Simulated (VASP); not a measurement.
Here is a VASP 6.6.1 calculation.

Contents of POSCAR:

```
Sb
1.0
    2.1705219214      1.2531514156      3.8667445430
   -2.1705219214      1.2531514156      3.8667445430
    0.0000000000     -2.5063028312      3.8667445430
Sb
2
Direct
    0.7685294173      0.7685294173      0.7685294173
    0.2314705827      0.2314705827      0.2314705827
```

File INCAR.step1:

```
ALGO     = Normal         # electronic algorithm
EDIFF    = 1E-5           # SCF threshold, eV
ENCUT    = 550            # plane-wave cutoff, eV
GGA      = PE             # functional
GGA_COMPAT= False        
ISMEAR   = -1             # smearing method
LASPH    = True           # aspherical terms in the spheres
LCHARG   = False          # write CHGCAR
LREAL    = False          # projectors in reciprocal space
LWAVE    = True           # write WAVECAR
NBANDS   = 12             # bands
NELM     = 120            # most SCF steps
PREC     = Accurate       # precision mode
SIGMA    = 0.05           # smearing width, eV
```

The input INCAR.step2:

```
ALGO     = Normal         # electronic algorithm
EDIFF    = 1E-6           # SCF threshold, eV
ENCUT    = 550            # plane-wave cutoff, eV
GGA_COMPAT= False        
ISIF     = 2              # what is computed and relaxed
ISMEAR   = -1             # smearing method
ISTART   = 1            
LASPH    = True           # aspherical terms in the spheres
LCHARG   = False          # write CHGCAR
LMIXTAU  = True         
LREAL    = False          # projectors in reciprocal space
LWAVE    = False          # write WAVECAR
METAGGA  = R2SCAN         # meta-GGA
NBANDS   = 12             # bands
NELM     = 120            # most SCF steps
PREC     = Accurate       # precision mode
SIGMA    = 0.05           # smearing width, eV
```

The input KPOINTS:

```
k-points
0
Gamma
  14 14 14
```

Potentials or basis: VASP PAW PBE potentials, release 64 (Sb).

The run is started by

```console
$ cat potpaw_PBE.64/Sb/POTCAR > POTCAR
$ cp INCAR.step1 INCAR
$ mpirun -np 1 vasp_std > vasp.out
$ cp INCAR.step2 INCAR
$ mpirun -np 1 vasp_std > vasp.out
```

Task: Predict the band gap on the k mesh.

Result: Zero (bands 5 and 6 overlap by 0.28 eV).

Task: Predict the pressure.

Result: 0.1 GPa.

Task: What does it give for the largest force?

Result: 0.054 eV/Å.

Forces in eV/Å, atoms in the order of the input:
```
Sb   0.000  0.000 -0.054
Sb   0.000  0.000  0.054
```

Caveat: the PAW data sets were made with another functional, which shifts forces and pressure a little; spin-orbit coupling is left out, which moves the levels of the heavy elements.

Run time: the r2SCAN single point behind this (2 atoms in its input) needed 25 min (wall time) on one MPI rank of virtual AMD Turin. The host was shared, so the time is rough.
